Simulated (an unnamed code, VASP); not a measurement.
**One calculation of Ti3H, two programs**

```
Ti H
1.0
     4.60398    0.00000    0.00000
    -2.30199    3.98716    0.00000
     0.00000    0.00000   22.49699
Ti H
6 2
Direct
  0.66667 0.33333 0.17780
  0.33333 0.66667 0.21958
  0.00000 0.00000 0.26135
  0.66667 0.33333 0.29806
  0.33333 0.66667 0.33046
  0.00000 0.00000 0.37769
  0.27571 0.72429 0.46882
  0.39096 0.60904 0.46882
```

Alike in both runs: task single point; functional PBE; k mesh 6 × 6 × 1; occupations gaussian, width 0.1 eV; no spin polarisation.

```csv
,VASP,unnamed code
version,VASP 6.6.1,unnamed code
potentials or method,"VASP PAW PBE potentials, release 64 (Ti_sv, H)","scalar-relativistic, plane waves, PAW"
plane-wave cutoff (eV),520,420
valence electrons in the cell,74,74
```

VASP gave:

```
gap on the k mesh at the Fermi level (eV) : none
rms of the force components (eV/Å)        : 0.861
```

Q: Estimate the unnamed code's values.

A: gap on the k mesh at the Fermi level (eV): none; rms of the force components (eV/Å): 0.860.

Atom by atom the forces differ by 0.005 eV/Å (rms over components). A gap of «none» marks a metal or a gap that the smearing closes. The functional is the same, so the differences come from potentials, cutoffs and numerics.

Time and hardware:

- unnamed code: 26 s of wall time on 1 thread of an Arm Neoverse V1, started by `dft run input.yaml --threads 1 --pin off --max-ram 3072MiB --backend cpu --events-out ev --progress --plain --runs-dir out`.

Each time is that of a single run on a shared host, so it is rough. A time includes anything else that the run computed. The unnamed code was a development build. These times show the scale of the cost.
